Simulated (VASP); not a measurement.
# Li4Si (R3m) in VASP: relaxation of cell and atoms with PBE

Aim: the relaxation of cell and atoms of Li4Si with PBE.

Everything below comes from runs of VASP 6.6.1. Logs are shortened: lines on timing, memory, paths and dates and some standing lists are left out, and cuts for length are marked.

## Step 1: The cell of the first run

The structure is trigonal, space group R3m (No. 160). Conventional cell: a = 4.928 Å, b = 4.928 Å, c = 9.608 Å, α = 90.00°, β = 90.00°, γ = 120.00°. Li (site symmetry 3m) has 9 Li at 2.41 to 2.92 Å and 4 Si at 2.75 to 2.88 Å within 3.2 Å. Li (site symmetry m) has 3 Li at 1.92 to 2.41 Å and 1 Si at 2.28 Å within 2.5 Å. Si (site symmetry 3m) has 13 Li at 2.28 to 2.88 Å within 3.0 Å.

The cell was generated, and may not be a known phase.

## Step 2: Relaxation of cell and atoms, PBE

Contents of INCAR:

```
SYSTEM = Li4Si
ALGO     = Normal         ! electronic algorithm
EDIFF    = 1E-7           ! SCF threshold, eV
EDIFFG   = -0.08          ! ionic threshold
ENCUT    = 750            ! plane-wave cutoff, eV
GGA      = PE             ! functional
GGA_COMPAT= .FALSE.      
IBRION   = 2              ! ionic algorithm
ISIF     = 3              ! what is computed and relaxed
ISMEAR   = 0              ! smearing method
LASPH    = .TRUE.         ! aspherical terms in the spheres
LCHARG   = .FALSE.        ! write CHGCAR
LREAL    = .FALSE.        ! projectors in reciprocal space
LWAVE    = .FALSE.        ! write WAVECAR
NELM     = 120            ! most SCF steps
NELMIN   = 4            
NSW      = 36             ! ionic steps
PREC     = Accurate       ! precision mode
SIGMA    = 0.2            ! smearing width, eV
```

Contents of KPOINTS:

```
k-points
0
G
  4 4 4
  0 0 0
```

Contents of POSCAR:

```
Li4Si
1.0
    2.4641540800      1.4226800200      3.2027402800
   -2.4641540800      1.4226800200      3.2027402800
    0.0000000000     -2.8453600400      3.2027402800
Li Si
4 1
Direct
    0.3252318000      0.3252318000      0.3252318000
    0.7020918400      0.0910017000      0.7020918400
    0.7020918400      0.7020918400      0.0910017000
    0.0910017000      0.7020918400      0.7020918400
    0.0395100100      0.0395100100      0.0395100100
```

Potentials or basis: VASP PAW PBE potentials, release 64 (Li_sv, Si).

Run with:

```
cat potpaw_PBE.64/Li_sv/POTCAR potpaw_PBE.64/Si/POTCAR > POTCAR
mpirun -np 1 vasp_std > vasp.out
```

OUTCAR:

```text
SYSTEM = Li4Si
   EDIFF = 1E-7
   EDIFFG = -0.08
   ENCUT = 750
   GGA = PE
   IBRION = 2
   ISIF = 3
   ISMEAR = 0
   LASPH = .TRUE.
   LREAL = .FALSE.
   NELM = 120
   NELMIN = 4
   NSW = 36
   PREC = Accurate

 ion  position               nearest neighbor table
   1  0.325  0.325  0.325-   3 2.41   2 2.41   4 2.41   5 2.75
   2  0.702  0.091  0.702-   3 1.92   4 1.92   5 2.28   1 2.41   5 2.76   5 2.76
   3  0.702  0.702  0.091-   2 1.92   4 1.92   5 2.28   1 2.41   5 2.76   5 2.76
   4  0.091  0.702  0.702-   3 1.92   2 1.92   5 2.28   1 2.41   5 2.76   5 2.76
   5  0.040  0.040  0.040-   3 2.28   2 2.28   4 2.28   1 2.75   2 2.76   4 2.76   2 2.76   4 2.76
                             3 2.76   3 2.76

  LATTYP: Found a trigonal (rhomboedric) cell.
 ALAT       =     4.2841124017
 COS(alpha) =     0.3383261027

  Lattice vectors:

 A1 = (   2.4641540800,   1.4226800200,   3.2027402800)
 A2 = (  -2.4641540800,   1.4226800200,   3.2027402800)
 A3 = (   0.0000000000,  -2.8453600400,   3.2027402800)

Analysis of symmetry for initial positions (statically):
=====================================================================
 Subroutine PRICEL returns:
 Original cell was already a primitive cell.

 Routine SETGRP: Setting up the symmetry group for a
 trigonal (rhombohedral) supercell.

 Subroutine GETGRP returns: Found  6 space group operations
 (whereof  6 operations were pure point group operations)
 out of a pool of 12 trial point group operations.

The static configuration has the point symmetry C_3v.

Analysis of symmetry for dynamics (positions and initial velocities):
=====================================================================
 Subroutine PRICEL returns:
 Original cell was already a primitive cell.

 Routine SETGRP: Setting up the symmetry group for a
 trigonal (rhombohedral) supercell.

 Subroutine GETGRP returns: Found  6 space group operations
 (whereof  6 operations were pure point group operations)
 out of a pool of 12 trial point group operations.

The dynamic configuration has the point symmetry C_3v.

 Subroutine INISYM returns: Found  6 space group operations
 (whereof  6 operations are pure point group operations),
 and found     1 'primitive' translations

----------------------------------------------------------------------------------------

                                     Primitive cell

  volume of cell :      67.3671

  direct lattice vectors                    reciprocal lattice vectors
     2.464154080  1.422680020  3.202740280     0.202909389  0.117149791  0.104077541
    -2.464154080  1.422680020  3.202740280    -0.202909389  0.117149791  0.104077541
     0.000000000 -2.845360040  3.202740280     0.000000000 -0.234299582  0.104077541

  length of vectors
     4.284112402  4.284112402  4.284112400     0.256375561  0.256375561  0.256375561

  position of ions in fractional coordinates (direct lattice)
     0.325231800  0.325231800  0.325231800
     0.702091840  0.091001700  0.702091840
     0.702091840  0.702091840  0.091001700
     0.091001700  0.702091840  0.702091840
     0.039510010  0.039510010  0.039510010

  ion indices of the primitive-cell ions
   primitive index   ion index
                 1           1
                 2           2
                 3           3
                 4           4
                 5           5

----------------------------------------------------------------------------------------

 KPOINTS: k-points

Automatic generation of k-mesh.
 Grid dimensions read from file:
 generate k-points for:    4    4    4

 Generating k-lattice:

  Cartesian coordinates                     Fractional coordinates (reciprocal lattice)
     0.050727347  0.029287448  0.026019385     0.250000000  0.000000000  0.000000000
    -0.050727347  0.029287448  0.026019385     0.000000000  0.250000000  0.000000000
     0.000000000 -0.058574895  0.026019385     0.000000000  0.000000000  0.250000000

  Length of vectors
     0.064093890  0.064093890  0.064093890

  Shift w.r.t. Gamma in fractional coordinates (k-lattice)
     0.000000000  0.000000000  0.000000000

 Subroutine IBZKPT returns following result:
 ===========================================

 Found     13 irreducible k-points:

 Following reciprocal coordinates:
            Coordinates               Weight
  0.000000  0.000000  0.000000      1.000000
  0.250000  0.000000  0.000000      6.000000
  0.500000  0.000000  0.000000      3.000000
  0.250000  0.250000  0.000000      6.000000
  0.500000  0.250000  0.000000     12.000000
 -0.250000  0.250000  0.000000      6.000000
  0.500000  0.500000  0.000000      3.000000
  0.250000  0.250000  0.250000      2.000000
  0.500000  0.250000  0.250000      6.000000
 -0.250000  0.250000  0.250000      6.000000
  0.500000  0.500000  0.250000      6.000000
 -0.250000  0.500000  0.250000      6.000000
  0.500000  0.500000  0.500000      1.000000
   k-points           NKPTS =     13   k-points in BZ     NKDIM =     13   number of bands    NBANDS=     12
   number of dos      NEDOS =    301   number of ions     NIONS =      5
   total plane-waves  NPLWV =  64000
   dimension x,y,z NGX =    40 NGY =   40 NGZ =   40
   dimension x,y,z NGXF=    80 NGYF=   80 NGZF=   80
   ions per type =               4   1
   NGX,Y,Z   is equivalent  to a cutoff of  15.52, 15.52, 15.52 a.u.
   NGXF,Y,Z  is equivalent  to a cutoff of  31.04, 31.04, 31.04 a.u.
 SYSTEM =  Li4Si
   PREC   = accura    normal or accurate (medium, high low for compatibility)
   ISTART =      0    job   : 0-new  1-cont  2-samecut
   ICHARG =      2    charge: 1-file 2-atom 10-const
   ISPIN  =      1    spin polarized calculation?
   LNONCOLLINEAR =      F non collinear calculations
   LSORBIT =      F    spin-orbit coupling
   LASPH  =      T    aspherical Exc in radial PAW
   ENCUT  =  750.0 eV  55.12 Ry    7.42 a.u.   9.57  9.57  9.57*2*pi/ulx,y,z
   NELM   =    120;   NELMIN=  4; NELMDL= -5     # of ELM steps
   EDIFF  = 0.1E-06   stopping-criterion for ELM
   LREAL  =      F    real-space projection
   EDIFFG = -.8E-01   stopping-criterion for IOM
   NSW    =     36    number of steps for IOM
   IBRION =      2    ionic relax: 0-MD 1-quasi-New 2-CG
   NFREE  =      1    steps in history (QN), initial steepest desc. (CG)
   ISIF   =      3    stress and relaxation
   ISYM   =      2    0-nonsym 1-usesym 2-fastsym
   POTIM  = 0.5000    time-step for ionic-motion
   TEBEG  =    0.0;   TEEND  =   0.0 temperature during run
   PSTRESS=    0.0 pullay stress
   NELECT =      16.0000    total number of electrons
   NUPDOWN=      -1.0000    fix difference up-down
   EMIN   =  10.00;   EMAX   =-10.00  energy-range for DOS
   EFERMI =   0.00;   METHOD = LEGACY
   ISMEAR =     0;   SIGMA  =   0.20  broadening in eV -4-tet -1-fermi 0-gaus
   EFERMI_NEDOS =   21; number of points for ismear=-14 and -15
   IALGO  =     38    algorithm
   IMIX   =      4    mixing-type and parameters
     AMIX     =   0.40;   BMIX     =  1.00
     AMIX_MAG =   1.60;   BMIX_MAG =  1.00
  volume/ion in A,a.u.               =      13.47        90.92
  Fermi-wavevector in a.u.,A,eV,Ry     =   1.013831  1.915862 13.984787  1.027853
  Thomas-Fermi vector in A             =   2.147023
   LORBIT       =      0    0 simple, 1 ext, 2 COOP (PROOUT), +10 PAW based schemes
   GGA     = PE    functional components
   LHFCALC =     F    Hartree Fock is set to
   AEXX    =    0.0000 exact exchange contribution
   IVDW    =     0    specifies the selected vdW correction
   LEPSILON=     F    determine dielectric tensor
   LRPA    =     F    only Hartree local field effects (RPA)
 conjugate gradient relaxation of ions
 non-spin polarized calculation
 Gauss-broadening in eV      SIGMA  =   0.20
  energy-cutoff  :      750.00
  volume of cell :       67.37
 maximum number of plane-waves:      3155
 NGX is ok and might be reduce to    40

--------------------------------------- Ionic step        1  -------------------------------------------

 number of electron      16.0000001 magnetization

 Free energy of the ion-electron system (eV)
  ---------------------------------------------------
  ext. energy  EPLUGINS =         0.00000000
  ---------------------------------------------------
  free energy    TOTEN  =       -11.89939843 eV

  energy without entropy =      -11.87367646  energy(sigma->0) =      -11.88653744

------------------------ aborting loop because EDIFF is reached ----------------------------------------

  FORCE on cell =-STRESS in cart. coord.  units (eV):
  Direction    XX          YY          ZZ          XY          YZ          ZX
  --------------------------------------------------------------------------------------
  -------------------------------------------------------------------------------------
  Total        4.1530702      4.1530702      5.6078181     -0.0000000      0.0000000     -0.0000000
  in kB       98.7715324     98.7715322    133.3694728     -0.0000000      0.0000000     -0.0000000
  external PRESSURE =     110.3041791 kB  Pullay stress =       0.0000000 kB

 VOLUME and BASIS-vectors are now :
 -----------------------------------------------------------------------------
  energy-cutoff  :      750.00
  volume of cell :       67.37
      direct lattice vectors                 reciprocal lattice vectors
     2.464154080  1.422680020  3.202740280     0.202909389  0.117149791  0.104077541
    -2.464154080  1.422680020  3.202740280    -0.202909389  0.117149791  0.104077541
     0.000000000 -2.845360040  3.202740280     0.000000000 -0.234299582  0.104077541
[... 235 lines left out ...]
 POSITION                                       TOTAL-FORCE (eV/Angst)
 -----------------------------------------------------------------------------------
     -0.00000      0.00000      3.03266        -0.000000      0.000000      0.063110
      1.33867     -0.77288      5.24754         0.022764     -0.013143      0.020604
     -0.00000      1.54577      5.24754         0.000000      0.026286      0.020604
     -1.33867     -0.77288      5.24754        -0.022764     -0.013143      0.020604
     -0.00000      0.00000      0.54587         0.000000      0.000000     -0.124922
 -----------------------------------------------------------------------------------
    total drift:                                0.000000      0.000000     -0.000127

  FREE ENERGIE OF THE ION-ELECTRON SYSTEM (eV)
  ---------------------------------------------------
  free  energy   TOTEN  =       -13.6147137476 eV

  energy  without entropy=      -13.5843046875  energy(sigma->0) =      -13.59950922

--------------------------------------- Ionic step        8  -------------------------------------------

 number of electron      16.0000003 magnetization

 Free energy of the ion-electron system (eV)
  ---------------------------------------------------
  ext. energy  EPLUGINS =         0.00000000
  ---------------------------------------------------
  free energy    TOTEN  =       -13.61567515 eV

  energy without entropy =      -13.58578074  energy(sigma->0) =      -13.60072794

 E-fermi :   2.3992     XC(G=0):  -8.2141

 val. band max:        2.3817708820   @ k =   0.0000   0.0000   0.0000
 cond. band min:       2.5038804232   @ k =   0.5000   0.5000   0.2500
 fundamental gap:      0.1221095413
 Fermi energy:         2.3992172576

 k-point     1 :       0.0000    0.0000    0.0000
  band No.  band energies     occupation
      1     -43.7456      2.00000
      2     -43.6833      2.00000
      3     -43.6833      2.00000
      4     -43.5013      2.00000
      5      -4.8595      2.00000
      6       2.2281      1.77366
      7       2.3818      1.09818
      8       2.3818      1.09818
      9       3.2068      0.00000
     10       4.7061      0.00000
     11       4.7061      0.00000
     12       5.9383      0.00000

 k-point     2 :       0.2500    0.0000    0.0000
  band No.  band energies     occupation
      1     -43.7383      2.00000
      2     -43.6903      2.00000
      3     -43.6834      2.00000
      4     -43.5018      2.00000
      5      -4.6338      2.00000
      6       0.4097      2.00000
      7       2.0579      1.98421
      8       2.3562      1.23910
      9       4.1274      0.00000
     10       4.6354      0.00000
     11       5.1990      0.00000
     12       6.3211      0.00000
[... 185 lines left out ...]
 POSITION                                       TOTAL-FORCE (eV/Angst)
 -----------------------------------------------------------------------------------
     -0.00000      0.00000      3.03834        -0.000000      0.000000      0.037525
      1.33920     -0.77319      5.26074         0.004442     -0.002564     -0.005001
     -0.00000      1.54637      5.26074        -0.000000      0.005129     -0.005001
     -1.33920     -0.77319      5.26074        -0.004442     -0.002564     -0.005001
     -0.00000      0.00000      0.53415        -0.000000      0.000000     -0.022523
 -----------------------------------------------------------------------------------
    total drift:                               -0.000000      0.000000     -0.000242

  FREE ENERGIE OF THE ION-ELECTRON SYSTEM (eV)
  ---------------------------------------------------
  free  energy   TOTEN  =       -13.6156751474 eV

  energy  without entropy=      -13.5857807424  energy(sigma->0) =      -13.60072794

 reached required accuracy - stopping structural energy minimisation
```

It took 1.8 min on 1 thread of Intel Xeon 8481C, shared host; peak memory 0.24 GiB.

Results:

- Free energy: -13.6157 eV
- Relaxed volume: 16.00 Å³/atom
- Relaxed cell: a = 4.572 Å, b = 4.572 Å, c = 4.572 Å, α = 68.70°, β = 68.70°, γ = 68.70°
- Space group after relaxing (to 0.1 Å): R3m (No. 160)
- Energy gained by relaxing: 343.3 meV/atom
- Ionic steps: 8
- Pressure after relaxing: 0.0 GPa
- Largest force after relaxing: 0.038 eV/Å
- Band gap on the k mesh: zero (bands 8 and 9 overlap by 0.21 eV)

Forces in eV/Å, atoms in the order of the input:
```
Li   0.000  0.000  0.038
Li   0.004 -0.003 -0.005
Li   0.000  0.005 -0.005
Li  -0.004 -0.003 -0.005
Si   0.000  0.000 -0.023
```

Step by step:
| step | energy change (eV) | largest force (eV/Å) | pressure (GPa) | volume (Å³) |
| --- | --- | --- | --- | --- |
| 1 | 0.0000 | 3.0147 | 11.03 | 67.37 |
| 2 | -1.3489 | 1.1863 | 1.54 | 76.82 |
| 3 | -1.4713 | 1.0945 | -0.99 | 82.50 |
| 4 | -1.4723 | 1.1021 | -0.84 | 82.06 |
| 5 | -1.5713 | 0.8161 | -0.71 | 81.49 |
| 6 | -1.6993 | 0.4533 | 0.13 | 79.79 |
| 7 | -1.7153 | 0.1249 | 0.00 | 79.94 |
| 8 | -1.7163 | 0.0375 | -0.02 | 79.98 |

Final structure:
```cif
data_structure
_symmetry_space_group_name_H-M 'P 1'
_symmetry_Int_Tables_number 1
_cell_length_a 4.5724
_cell_length_b 4.5724
_cell_length_c 4.5724
_cell_angle_alpha 68.700
_cell_angle_beta 68.700
_cell_angle_gamma 68.700
_cell_volume 79.98
loop_
_atom_site_label
_atom_site_type_symbol
_atom_site_fract_x
_atom_site_fract_y
_atom_site_fract_z
_atom_site_occupancy
Li1 Li 0.29197 0.29197 0.29197 1
Li2 Li 0.67856 0.15949 0.67856 1
Li3 Li 0.67856 0.67856 0.15949 1
Li4 Li 0.15949 0.67856 0.67856 1
Si1 Si 0.05133 0.05133 0.05133 1
```

Levels at points of the mesh, in eV from the Fermi level:
| k point | band 4 | band 5 | band 6 | band 7 | band 8 | band 9 | band 10 | band 11 | band 12 |
| --- | --- | --- | --- | --- | --- | --- | --- | --- | --- |
| (0.00, 0.00, 0.00) | -45.90 | -7.26 | -0.17 | -0.02 | -0.02 | 0.81 | 2.31 | 2.31 | 3.54 |
| (0.50, 0.00, 0.00) | -45.90 | -6.74 | -3.06 | -0.51 | -0.09 | 1.87 | 2.28 | 3.16 | 3.58 |
| (0.50, 0.50, 0.00) | -45.90 | -6.45 | -2.60 | -1.58 | -1.05 | -0.23 | 2.03 | 5.43 | 5.87 |
| (0.50, 0.50, 0.50) | -45.90 | -6.42 | -2.65 | -1.17 | -1.17 | 0.45 | 1.80 | 3.18 | 3.18 |

Caveat: the k points lie up to 0.38 Å⁻¹ apart in the final cell; the volume moved by over 15 % at a fixed basis, so the end points are rough; the relaxation stopped at a loose force limit of 0.08 eV/Å, so its end isn't a converged minimum.

The gap in the log of VASP goes by the Fermi energy; the results here count the filled bands.